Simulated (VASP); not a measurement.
# Ag12H3CF in VASP: single point with PBE+D3(BJ)

Aim: the single point of Ag12H3CF with PBE+D3(BJ).

Program: VASP 6.6.1. These are calculated values, not measurements. Logs are shortened: lines on timing, memory, paths and dates and some standing lists are left out, and cuts for length are marked.

### 1 The cell of the first run

The cell holds a slab with vacuum, 17 atoms: a = 5.761 Å, b = 5.761 Å, c = 24.455 Å, α = 90.00°, β = 90.00°, γ = 120.00°.

### 2 Single point, PBE+D3(BJ)

The input, INCAR:

```
ALGO = Normal
DIPOL = 0.5 0.5 0.505
EDIFF = 1E-6
ENCUT = 520
GGA = PE
IDIPOL = 3
ISIF = 2
ISMEAR = 0
IVDW = 12
LASPH = T
LCHARG = F
LDIPOL = T
LREAL = Auto
LWAVE = F
NBANDS = 87
NELM = 80
PREC = Accurate
SIGMA = 0.1
```

The input, KPOINTS:

```
k-points
0
Gamma
  4 4 1
```

The input, POSCAR:

```
Ag12H3CF
1.0
    5.7606628201      0.0000000000      0.0000000000
   -2.8803314101      4.9888803449      0.0000000000
    0.0000000000      0.0000000000     24.4548614965
Ag C F H
12 1 1 3
Direct
    0.3333333333      0.1666666667      0.3271333187
    0.3333333333      0.6666666667      0.3271333187
    0.8333333333      0.1666666667      0.3271333187
    0.8333333333      0.6666666667      0.3271333187
    0.6666615717      0.3333305454      0.4238985141
    0.6666666667      0.8333333333      0.4239713829
    0.1666694546      0.3333310263      0.4238985141
    0.1666689737      0.8333384283      0.4238985141
    0.0000000000      0.5000000000      0.5203431291
    0.0000020052     -0.0000025993      0.5207456065
    0.4999953956      0.4999979948      0.5207456065
    0.5000025993      0.0000046044      0.5207456065
    0.0000000000      0.5000000000      0.7033015852
    0.0000000000      0.5000000000      0.6464269992
   -0.1973626060      0.4598975572      0.7177746400
    0.0401024428      0.3427398368      0.7177746400
    0.1572601632      0.6973626060      0.7177746400
```

Potentials or basis: VASP PAW PBE potentials, release 64 (Ag, C, F, H).

Launch:

```sh
> cat potpaw_PBE.64/Ag/POTCAR potpaw_PBE.64/C/POTCAR potpaw_PBE.64/F/POTCAR potpaw_PBE.64/H/POTCAR > POTCAR
> mpirun -np 1 vasp_std > vasp.out
```

OUTCAR:

```text
EDIFF = 1E-6
   ENCUT = 520
   GGA = PE
   ISIF = 2
   ISMEAR = 0
   IVDW = 12
   LASPH = T
   LREAL = Auto
   NELM = 80
   PREC = Accurate
 IVDW          = 12

 ion  position               nearest neighbor table
   1  0.333  0.167  0.327-   3 2.88   3 2.88   4 2.88   4 2.88   2 2.88   2 2.88   7 2.89   5 2.89
                             8 2.89
   2  0.333  0.667  0.327-   4 2.88   4 2.88   3 2.88   3 2.88   1 2.88   1 2.88   7 2.89   8 2.89
                             6 2.89
   3  0.833  0.167  0.327-   1 2.88   1 2.88   2 2.88   2 2.88   4 2.88   4 2.88   5 2.89   7 2.89
                             6 2.89
   4  0.833  0.667  0.327-   2 2.88   2 2.88   1 2.88   1 2.88   3 2.88   3 2.88   8 2.89   5 2.89
                             6 2.89
   5  0.667  0.333  0.424-   7 2.88   8 2.88   6 2.88   6 2.88   7 2.88   8 2.88   9 2.89   1 2.89
                             3 2.89   4 2.89  12 2.89  11 2.89
   6  0.667  0.833  0.424-   8 2.88   7 2.88   5 2.88   5 2.88   7 2.88   8 2.88  10 2.89  12 2.89
                            11 2.89   4 2.89   2 2.89   3 2.89
   7  0.167  0.333  0.424-   5 2.88   8 2.88   6 2.88   6 2.88   5 2.88   8 2.88   9 2.89   1 2.89
                             2 2.89   3 2.89  11 2.89  10 2.89
   8  0.167  0.833  0.424-   5 2.88   7 2.88   6 2.88   6 2.88   5 2.88   7 2.88   9 2.89   1 2.89
                             4 2.89   2 2.89  10 2.89  12 2.89
   9  0.000  0.500  0.520-  10 2.88  12 2.88  11 2.88  11 2.88  12 2.88  10 2.88   5 2.89   7 2.89
                             8 2.89
  10  0.000  1.000  0.521-  12 2.88  11 2.88   9 2.88  12 2.88  11 2.88   9 2.88   6 2.89   8 2.89
                             7 2.89
  11  0.500  0.500  0.521-  10 2.88  12 2.88   9 2.88  10 2.88  12 2.88   9 2.88   6 2.89   7 2.89
                             5 2.89
  12  0.500  0.000  0.521-  10 2.88  11 2.88   9 2.88  10 2.88  11 2.88   9 2.88   6 2.89   5 2.89
                             8 2.89
  13  0.000  0.500  0.703-  15 1.10  17 1.10  16 1.10  14 1.39
  14  0.000  0.500  0.646-  13 1.39
  15  0.803  0.460  0.718-  13 1.10
  16  0.040  0.343  0.718-  13 1.10
  17  0.157  0.697  0.718-  13 1.10

  LATTYP: Found a hexagonal cell.
 ALAT       =     5.7606628201
 C/A-ratio  =     4.2451471749

  Lattice vectors:

 A1 = (   5.7606628201,   0.0000000000,   0.0000000000)
 A2 = (  -2.8803314101,   4.9888803449,   0.0000000000)
 A3 = (   0.0000000000,   0.0000000000,  24.4548614965)

Analysis of symmetry for initial positions (statically):
=====================================================================
 Subroutine PRICEL returns:
 Original cell was already a primitive cell.

 Routine SETGRP: Setting up the symmetry group for a
 hexagonal supercell.

 Subroutine GETGRP returns: Found  3 space group operations
 (whereof  1 operations were pure point group operations)
 out of a pool of 24 trial point group operations.

The static configuration has the point symmetry C_1 .
 The point group associated with its full space group is C_3 .

Analysis of symmetry for dynamics (positions and initial velocities):
=====================================================================
 Subroutine PRICEL returns:
 Original cell was already a primitive cell.

 Routine SETGRP: Setting up the symmetry group for a
 hexagonal supercell.

 Subroutine GETGRP returns: Found  3 space group operations
 (whereof  1 operations were pure point group operations)
 out of a pool of 24 trial point group operations.

The dynamic configuration has the point symmetry C_1 .
 The point group associated with its full space group is C_3 .

 Subroutine INISYM returns: Found  3 space group operations
 (whereof  1 operations are pure point group operations),
 and found     1 'primitive' translations

----------------------------------------------------------------------------------------

                                     Primitive cell

  volume of cell :     702.8146

  direct lattice vectors                    reciprocal lattice vectors
     5.760662820  0.000000000  0.000000000     0.173591135  0.100222889  0.000000000
    -2.880331410  4.988880345  0.000000000     0.000000000  0.200445778  0.000000000
[... 44 lines left out ...]
----------------------------------------------------------------------------------------

 KPOINTS: k-points

Automatic generation of k-mesh.
 Grid dimensions read from file:
 generate k-points for:    4    4    1

 Generating k-lattice:

  Cartesian coordinates                     Fractional coordinates (reciprocal lattice)
     0.043397784  0.025055722  0.000000000     0.250000000  0.000000000  0.000000000
     0.000000000  0.050111444  0.000000000     0.000000000  0.250000000  0.000000000
     0.000000000  0.000000000  0.040891665     0.000000000  0.000000000  1.000000000

  Length of vectors
     0.050111444  0.050111444  0.040891665

  Shift w.r.t. Gamma in fractional coordinates (k-lattice)
     0.000000000  0.000000000  0.000000000

 Subroutine IBZKPT returns following result:
 ===========================================

 Found      4 irreducible k-points:

 Following reciprocal coordinates:
            Coordinates               Weight
  0.000000  0.000000  0.000000      1.000000
  0.250000 -0.000000  0.000000      6.000000
  0.500000 -0.000000  0.000000      3.000000
  0.250000  0.250000  0.000000      6.000000
   k-points           NKPTS =      4   k-points in BZ     NKDIM =      4   number of bands    NBANDS=     87
   number of dos      NEDOS =    301   number of ions     NIONS =     17
   total plane-waves  NPLWV = 442368
   dimension x,y,z NGX =    48 NGY =   48 NGZ =  192
   dimension x,y,z NGXF=    96 NGYF=   96 NGZF=  384
   ions per type =              12   1   1   3
   NGX,Y,Z   is equivalent  to a cutoff of  13.85, 13.85, 13.05 a.u.
   NGXF,Y,Z  is equivalent  to a cutoff of  27.70, 27.70, 26.10 a.u.
 SYSTEM =  unknown system
   PREC   = accura    normal or accurate (medium, high low for compatibility)
   ISTART =      0    job   : 0-new  1-cont  2-samecut
   ICHARG =      2    charge: 1-file 2-atom 10-const
   ISPIN  =      1    spin polarized calculation?
   LNONCOLLINEAR =      F non collinear calculations
   LSORBIT =      F    spin-orbit coupling
   LASPH  =      T    aspherical Exc in radial PAW
   ENCUT  =  520.0 eV  38.22 Ry    6.18 a.u.  10.71 10.71 45.47*2*pi/ulx,y,z
   NELM   =     80;   NELMIN=  2; NELMDL= -5     # of ELM steps
   EDIFF  = 0.1E-05   stopping-criterion for ELM
   LREAL  =      T    real-space projection
   EDIFFG = 0.1E-04   stopping-criterion for IOM
   NSW    =      0    number of steps for IOM
   IBRION =     -1    ionic relax: 0-MD 1-quasi-New 2-CG
   NFREE  =      0    steps in history (QN), initial steepest desc. (CG)
   ISIF   =      2    stress and relaxation
   ISYM   =      2    0-nonsym 1-usesym 2-fastsym
   POTIM  = 0.5000    time-step for ionic-motion
   TEBEG  =    0.0;   TEEND  =   0.0 temperature during run
   PSTRESS=    0.0 pullay stress
   NELECT =     146.0000    total number of electrons
   NUPDOWN=      -1.0000    fix difference up-down
   EMIN   =  10.00;   EMAX   =-10.00  energy-range for DOS
   EFERMI =   0.00;   METHOD = LEGACY
   ISMEAR =     0;   SIGMA  =   0.10  broadening in eV -4-tet -1-fermi 0-gaus
   EFERMI_NEDOS =   21; number of points for ismear=-14 and -15
   IALGO  =     38    algorithm
   IMIX   =      4    mixing-type and parameters
     AMIX     =   0.40;   BMIX     =  1.00
     AMIX_MAG =   1.60;   BMIX_MAG =  1.00
  volume/ion in A,a.u.               =      41.34       278.99
  Fermi-wavevector in a.u.,A,eV,Ry     =   0.969569  1.832220 12.790356  0.940065
  Thomas-Fermi vector in A             =   2.099633
   LORBIT       =      0    0 simple, 1 ext, 2 COOP (PROOUT), +10 PAW based schemes
   GGA     = PE    functional components
   LHFCALC =     F    Hartree Fock is set to
   AEXX    =    0.0000 exact exchange contribution
   IVDW    =    12    specifies the selected vdW correction
   LEPSILON=     F    determine dielectric tensor
   LRPA    =     F    only Hartree local field effects (RPA)
 non-spin polarized calculation
 Gauss-broadening in eV      SIGMA  =   0.10
  energy-cutoff  :      520.00
  volume of cell :      702.81
 maximum number of plane-waves:     19039
 NGX is ok and might be reduce to    48

 number of electron     145.9999969 magnetization

 dipolmoment           0.000000      0.000000     -0.323792 electrons x Angstroem

 Free energy of the ion-electron system (eV)
  ---------------------------------------------------
  ext. energy  EPLUGINS =         0.00000000
  ---------------------------------------------------
  free energy    TOTEN  =       -53.60189988 eV

  energy without entropy =      -53.53398696  energy(sigma->0) =      -53.56794342

 E-fermi :   0.1836     XC(G=0):  -4.8834

 val. band max:        0.1388144019   @ k =   0.2500   0.2500   0.0000
 cond. band min:       0.1959174371   @ k =   0.2500  -0.0000   0.0000
 fundamental gap:      0.0571030352
 Fermi energy:         0.1835920741

 k-point     1 :       0.0000    0.0000    0.0000
  band No.  band energies     occupation
      1     -26.2417      2.00000
      2     -13.8425      2.00000
      3      -8.4865      2.00000
      4      -8.1374      2.00000
      5      -8.1374      2.00000
      6      -6.9635      2.00000
[... 341 lines left out ...]
     84       4.4669      0.00000
     85       4.5805      0.00000
 [bands above 85 left out]

------------------------ aborting loop because EDIFF is reached ----------------------------------------

 vacuum level on the upper side and lower side of the slab       (xc-potential included)        -1.114         0.859

 Edisp (eV)   -5.02992

 E8    (eV) :    -2.2646

  FORCE on cell =-STRESS in cart. coord.  units (eV):
  Direction    XX          YY          ZZ          XY          YZ          ZX
  --------------------------------------------------------------------------------------
  -------------------------------------------------------------------------------------
  Total      -2.94705    -2.94705     0.09934    -0.00000     0.00000     0.00000
  in kB      -6.71828    -6.71828     0.22646    -0.00000     0.00000     0.00000
  external pressure =       -4.40 kB  Pullay stress =        0.00 kB

 VOLUME and BASIS-vectors are now :
 -----------------------------------------------------------------------------
  energy-cutoff  :      520.00
  volume of cell :      702.81
      direct lattice vectors                 reciprocal lattice vectors
     5.760662820  0.000000000  0.000000000     0.173591135  0.100222889  0.000000000
    -2.880331410  4.988880345  0.000000000     0.000000000  0.200445778  0.000000000
     0.000000000  0.000000000 24.454861497     0.000000000  0.000000000  0.040891665

 POSITION                                       TOTAL-FORCE (eV/Angst)
 -----------------------------------------------------------------------------------
      1.44017      0.83148      8.00000        -0.000000      0.000000      0.006888
     -0.00000      3.32592      8.00000         0.004394      0.002548      0.005268
      4.32050      0.83148      8.00000         0.000009     -0.005079      0.005268
      2.88033      3.32592      8.00000        -0.004403      0.002532      0.005268
      2.88031      1.66295     10.36638         0.000245      0.000153     -0.003379
      1.44017      4.15740     10.36816        -0.000000      0.000000     -0.002357
[... 9 lines left out ...]
     -0.75619      1.70989     17.55308         0.009639     -0.011763      0.011119
     -1.10271      3.47906     17.55308         0.005368      0.014230      0.011119
 -----------------------------------------------------------------------------------
    total drift:                                0.000000     -0.000000     -0.028037

  FREE ENERGIE OF THE ION-ELECTRON SYSTEM (eV)
  ---------------------------------------------------
  free  energy   TOTEN  =       -58.6318207846 eV

  energy  without entropy=      -58.5639078667  energy(sigma->0) =      -58.59786433

 vacuum level on the upper side and lower side of the slab         2.620         4.624
```

Wall time 6.2 min (1 thread of Intel Xeon 6975P-C (Granite Rapids), shared host); peak memory 0.93 GiB.

Results:

| Item | Value |
| --- | --- |
| Free energy | -58.6318 eV |
| Largest force | 0.317 eV/Å |
| Band gap on the k mesh | zero (bands 73 and 74 overlap by 0.43 eV) |
| Dispersion energy per atom | -0.296 eV |

Forces on the atoms (eV/Å):
```
Ag   0.000  0.000  0.007
Ag   0.004  0.003  0.005
Ag   0.000 -0.005  0.005
Ag  -0.004  0.003  0.005
Ag   0.000  0.000 -0.003
Ag   0.000  0.000 -0.002
Ag   0.000  0.000 -0.003
Ag   0.000  0.000 -0.003
Ag   0.000  0.000 -0.001
Ag   0.000  0.000 -0.005
Ag   0.000  0.000 -0.005
Ag   0.000  0.000 -0.005
C    0.000  0.000  0.288
F    0.000  0.000 -0.317
H   -0.015 -0.002  0.011
H    0.010 -0.012  0.011
H    0.005  0.014  0.011
```

Levels at points of the mesh, in eV from the Fermi level:
```csv
k point,band 69,band 70,band 71,band 72,band 73,band 74,band 75,band 76
"(0.00, 0.00, 0.00)",-2.65,-1.36,0.37,0.38,0.38,0.38,1.33,1.34
"(0.50, 0.00, 0.00)",-2.82,-2.31,-2.29,-0.09,-0.09,0.28,0.32,1.22
```

The gap in the log of VASP goes by the Fermi energy; the results here count the filled bands.